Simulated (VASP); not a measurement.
# Hf2H5 (P4/mmm) in VASP: relaxation of cell and atoms with PBE

Aim: the relaxation of cell and atoms of Hf2H5 with PBE.

All numbers are computed with VASP 6.6.1; they aren't measurements. Logs are shortened: lines on timing, memory, paths and dates and some standing lists are left out, and cuts for length are marked.

## (1) The cell of the first run

Symmetry: P4/mmm, No. 123, tetragonal system. The conventional cell has a = 3.457 Å, b = 3.457 Å, c = 4.487 Å, α = 90.00°, β = 90.00°, γ = 90.00°. Within 2.8 Å of Hf (site symmetry 4/mmm) lie 12 H at 2.09 to 2.44 Å. Within 2.7 Å of Hf (site symmetry 4/mmm) lie 10 H at 2.03 to 2.24 Å. H (site symmetry 2mm) has 4 Hf at 2.03 to 2.09 Å and 8 H at 2.09 to 2.44 Å within 2.7 Å. Within 2.8 Å of H (site symmetry 4/mmm) lie 8 H at 2.09 Å and 6 Hf at 2.24 to 2.44 Å.

## (2) Relaxation of cell and atoms, PBE

The input, INCAR:

```
SYSTEM = Hf2H5
PREC = Accurate
ENCUT = 600
EDIFF = 1E-6
ISMEAR = 0
SIGMA = 0.1
LREAL = .False.
LASPH = .True.
NELM = 80
ALGO = Normal
ISIF = 3
LWAVE = .False.
LCHARG = .False.
GGA = PE
IBRION = 2
NSW = 100
EDIFFG = -0.01
```

The input, KPOINTS:

```
Automatic mesh
0
Gamma
  10 10 8
  0 0 0
```

The input, POSCAR:

```
Hf2H5
1.0
    3.4568431886      0.0000000000      0.0000000000
    0.0000000000      3.4568431886      0.0000000000
    0.0000000000      0.0000000000      4.4870476651
Hf H
2 5
Direct
    0.0000000000      0.0000000000      0.0000000000
    0.5000000000      0.5000000000      0.5000000000
    0.0000000000      0.5000000000      0.7388357920
    0.5000000000      0.0000000000      0.7388357920
    0.0000000000      0.5000000000      0.2611642080
    0.5000000000      0.0000000000      0.2611642080
    0.5000000000      0.5000000000      0.0000000000
```

Potentials or basis: VASP PAW PBE potentials, release 64 (Hf_pv, H).

The run is started by

```bash
> cat potpaw_PBE.64/Hf_pv/POTCAR potpaw_PBE.64/H/POTCAR > POTCAR
> mpirun -np 1 vasp_std > vasp.out
```

OUTCAR:

```text
SYSTEM = Hf2H5
   PREC = Accurate
   ENCUT = 600
   EDIFF = 1E-6
   ISMEAR = 0
   LREAL = .False.
   LASPH = .True.
   NELM = 80
   ISIF = 3
   GGA = PE
   IBRION = 2
   NSW = 100
   EDIFFG = -0.01

 ion  position               nearest neighbor table
   1  0.000  0.000  0.000-   3 2.09   4 2.09   5 2.09   6 2.09   3 2.09   5 2.09   4 2.09   6 2.09
                             2 3.32   2 3.32   2 3.32   2 3.32   2 3.32   2 3.32   2 3.32   2 3.32
   2  0.500  0.500  0.500-   3 2.03   4 2.03   5 2.03   6 2.03   4 2.03   6 2.03   3 2.03   5 2.03
                             7 2.24   7 2.24   1 3.32   1 3.32   1 3.32   1 3.32   1 3.32   1 3.32
   3  0.000  0.500  0.739-   2 2.03   2 2.03   1 2.09   1 2.09
   4  0.500  0.000  0.739-   2 2.03   2 2.03   1 2.09   1 2.09
   5  0.000  0.500  0.261-   2 2.03   2 2.03   1 2.09   1 2.09
   6  0.500  0.000  0.261-   2 2.03   2 2.03   1 2.09   1 2.09
   7  0.500  0.500  0.000-   2 2.24   2 2.24

  LATTYP: Found a simple tetragonal cell.
 ALAT       =     3.4568431886
 C/A-ratio  =     1.2980188630

  Lattice vectors:

 A1 = (   3.4568431886,   0.0000000000,   0.0000000000)
 A2 = (   0.0000000000,   3.4568431886,   0.0000000000)
 A3 = (   0.0000000000,   0.0000000000,   4.4870476651)

Analysis of symmetry for initial positions (statically):
=====================================================================
 Subroutine PRICEL returns:
 Original cell was already a primitive cell.

 Routine SETGRP: Setting up the symmetry group for a
 simple tetragonal supercell.

 Subroutine GETGRP returns: Found 16 space group operations
 (whereof 16 operations were pure point group operations)
 out of a pool of 16 trial point group operations.

The static configuration has the point symmetry D_4h.

Analysis of symmetry for dynamics (positions and initial velocities):
=====================================================================
 Subroutine PRICEL returns:
 Original cell was already a primitive cell.

 Routine SETGRP: Setting up the symmetry group for a
 simple tetragonal supercell.

 Subroutine GETGRP returns: Found 16 space group operations
 (whereof 16 operations were pure point group operations)
 out of a pool of 16 trial point group operations.

The dynamic configuration has the point symmetry D_4h.

 Subroutine INISYM returns: Found 16 space group operations
 (whereof 16 operations are pure point group operations),
 and found     1 'primitive' translations

[... 121 lines left out ...]
   IALGO  =     38    algorithm
   IMIX   =      4    mixing-type and parameters
     AMIX     =   0.40;   BMIX     =  1.00
     AMIX_MAG =   1.60;   BMIX_MAG =  1.00
  volume/ion in A,a.u.               =       7.66        51.69
  Fermi-wavevector in a.u.,A,eV,Ry     =   1.269448  2.398908 21.925755  1.611498
  Thomas-Fermi vector in A             =   2.402488
   LORBIT       =      0    0 simple, 1 ext, 2 COOP (PROOUT), +10 PAW based schemes
   GGA     = PE    functional components
   LHFCALC =     F    Hartree Fock is set to
   AEXX    =    0.0000 exact exchange contribution
   IVDW    =     0    specifies the selected vdW correction
   LEPSILON=     F    determine dielectric tensor
   LRPA    =     F    only Hartree local field effects (RPA)
 conjugate gradient relaxation of ions
 non-spin polarized calculation
 Gauss-broadening in eV      SIGMA  =   0.10
  energy-cutoff  :      600.00
  volume of cell :       53.62
 maximum number of plane-waves:      1810
 NGX is ok and might be reduce to    28
   NGX = 13   NGY = 13   NGZ = 17

--------------------------------------- Ionic step        1  -------------------------------------------

 number of electron      24.9999997 magnetization

 Free energy of the ion-electron system (eV)
  ---------------------------------------------------
  ext. energy  EPLUGINS =         0.00000000
  ---------------------------------------------------
  free energy    TOTEN  =       -38.89271234 eV

  energy without entropy =      -38.88028111  energy(sigma->0) =      -38.88649673

------------------------ aborting loop because EDIFF is reached ----------------------------------------

  FORCE on cell =-STRESS in cart. coord.  units (eV):
  Direction    XX          YY          ZZ          XY          YZ          ZX
  --------------------------------------------------------------------------------------
  -------------------------------------------------------------------------------------
  Total       -0.2432814     -0.2432814      0.1379161      0.0000000      0.0000000      0.0000000
  in kB       -7.2694155     -7.2694155      4.1210279      0.0000000      0.0000000      0.0000000
  external PRESSURE =      -3.4726011 kB  Pullay stress =       0.0000000 kB
[... 104 lines left out ...]
  FREE ENERGIE OF THE ION-ELECTRON SYSTEM (eV)
  ---------------------------------------------------
  free  energy   TOTEN  =       -38.8943712957 eV

  energy  without entropy=      -38.8817884069  energy(sigma->0) =      -38.88807985

[... ionic steps 4 to 13 ...]

--------------------------------------- Ionic step       14  -------------------------------------------

 number of electron      24.9999990 magnetization

------------------------ aborting loop because EDIFF is reached ----------------------------------------
[... 77 lines left out ...]
--------------------------------------- Ionic step       16  -------------------------------------------

 number of electron      24.9999993 magnetization

 Free energy of the ion-electron system (eV)
  ---------------------------------------------------
  ext. energy  EPLUGINS =         0.00000000
  ---------------------------------------------------
  free energy    TOTEN  =       -38.90886782 eV

  energy without entropy =      -38.89851622  energy(sigma->0) =      -38.90369202

 E-fermi :   5.9775     XC(G=0): -11.5790

 val. band max:        5.9732371691   @ k =   0.4000   0.0000   0.1250
 cond. band min:       5.9821682742   @ k =   0.3000   0.1000   0.1250
 fundamental gap:      0.0089311051
 Fermi energy:         5.9774617666

 k-point     1 :       0.0000    0.0000    0.0000
  band No.  band energies     occupation
      1     -25.8448      2.00000
      2     -25.5598      2.00000
      3     -25.5598      2.00000
      4     -25.3000      2.00000
      5     -25.2074      2.00000
      6     -25.2074      2.00000
[... 433 lines left out ...]
      3     -25.5412      2.00000
      4     -25.3789      2.00000
      5     -25.2984      2.00000
      6     -25.2097      2.00000
[... 8 lines left out ...]
     15       7.9367      0.00000
     16       8.0805      0.00000

 [... further k-points ...]
[... 5 lines left out ...]
  --------------------------------------------------------------------------------------
  -------------------------------------------------------------------------------------
  Total        0.0176095      0.0176095      0.0515520      0.0000000      0.0000000      0.0000000
  in kB        0.5282082      0.5282082      1.5463319      0.0000000      0.0000000      0.0000000
  external PRESSURE =       0.8675828 kB  Pullay stress =       0.0000000 kB
[... 22 lines left out ...]
  FREE ENERGIE OF THE ION-ELECTRON SYSTEM (eV)
  ---------------------------------------------------
  free  energy   TOTEN  =       -38.9088678171 eV

  energy  without entropy=      -38.8985162232  energy(sigma->0) =      -38.90369202

 reached required accuracy - stopping structural energy minimisation
```

OSZICAR:

```text
N       E                     dE             d eps       ncg     rms          rms(c)
DAV:   1     0.706024111246E+02    0.70602E+02   -0.14858E+04  3360   0.162E+03
DAV:   2    -0.384286524788E+02   -0.10903E+03   -0.10811E+03  4192   0.320E+02
DAV:   3    -0.414318939343E+02   -0.30032E+01   -0.28846E+01  4712   0.402E+01
[... 121 lines left out ...]
DAV:   2    -0.389090254494E+02    0.45354E-03   -0.12568E-03  3440   0.285E-01    0.107E-01
DAV:   3    -0.389088886261E+02    0.13682E-03   -0.37240E-04  4128   0.139E-01    0.882E-02
DAV:   4    -0.389088737222E+02    0.14904E-04   -0.36788E-05  4400   0.491E-02    0.813E-02
DAV:   5    -0.389088681134E+02    0.56088E-05   -0.58661E-06  4208   0.141E-02    0.139E-02
DAV:   6    -0.389088678171E+02    0.29622E-06   -0.50589E-07  1952   0.504E-03
  16 F= -.38908868E+02 E0= -.38903692E+02  d E =-.299398E-03
```

Run time: 7.1 min. Hardware: 1 thread of AMD EPYC 9R45 (Zen 5), shared host; peak memory 0.22 GiB.

Results:

```yaml
Free_energy: -38.9089 eV
Relaxed_volume: 7.63 Å³/atom
Relaxed_cell: a = 3.339 Å, b = 3.339 Å, c = 4.790 Å, α = 90.00°, β = 90.00°, γ = 90.00°
Space_group_after_relaxing_to_0.1_Å: P4/mmm (No. 123)
Energy_gained_by_relaxing: 2.3 meV/atom
Ionic_steps: 16
Pressure_after_relaxing: 0.1 GPa
Largest_force_after_relaxing: 0.006 eV/Å
Band_gap_on_the_k_mesh: zero (an odd number of electrons rules out a gap without spin polarisation)
```

Forces in eV/Å, atoms in the order of the input:
```
Hf   0.000  0.000  0.000
Hf   0.000  0.000  0.000
H    0.000  0.000 -0.006
H    0.000  0.000 -0.006
H    0.000  0.000  0.006
H    0.000  0.000  0.006
H    0.000  0.000  0.000
```

Step by step:
```csv
step,energy change (eV),largest force (eV/Å),pressure (GPa),volume (Å³)
1,0.0000,0.0213,-0.35,53.62
2,-0.0009,0.0144,-0.01,53.49
3,-0.0017,0.0027,0.62,53.26
4,-0.0023,0.0019,0.54,53.29
5,-0.0040,0.0153,0.32,53.36
6,-0.0067,0.0423,-0.12,53.51
7,-0.0083,0.0954,-0.95,53.78
8,-0.0089,0.0968,-0.92,53.76
9,-0.0103,0.1011,-0.76,53.69
10,-0.0119,0.1081,-0.37,53.55
11,-0.0121,0.1104,-0.21,53.49
12,-0.0133,0.0937,-0.07,53.46
13,-0.0155,0.0433,0.33,53.34
14,-0.0140,0.0589,1.12,53.11
15,-0.0159,0.0129,0.41,53.27
16,-0.0162,0.0055,0.09,53.41
```

Final structure:
```
Hf H
1.0
     3.33940    0.00000    0.00000
     0.00000    3.33940    0.00000
     0.00000    0.00000    4.78977
Hf H
2 5
Direct
  0.00000 0.00000 0.00000
  0.50000 0.50000 0.50000
  0.00000 0.50000 0.73880
  0.50000 0.00000 0.73880
  0.00000 0.50000 0.26120
  0.50000 0.00000 0.26120
  0.50000 0.50000 0.00000
```

Caveat: spin-orbit coupling is left out, which moves the levels of the heavy elements.
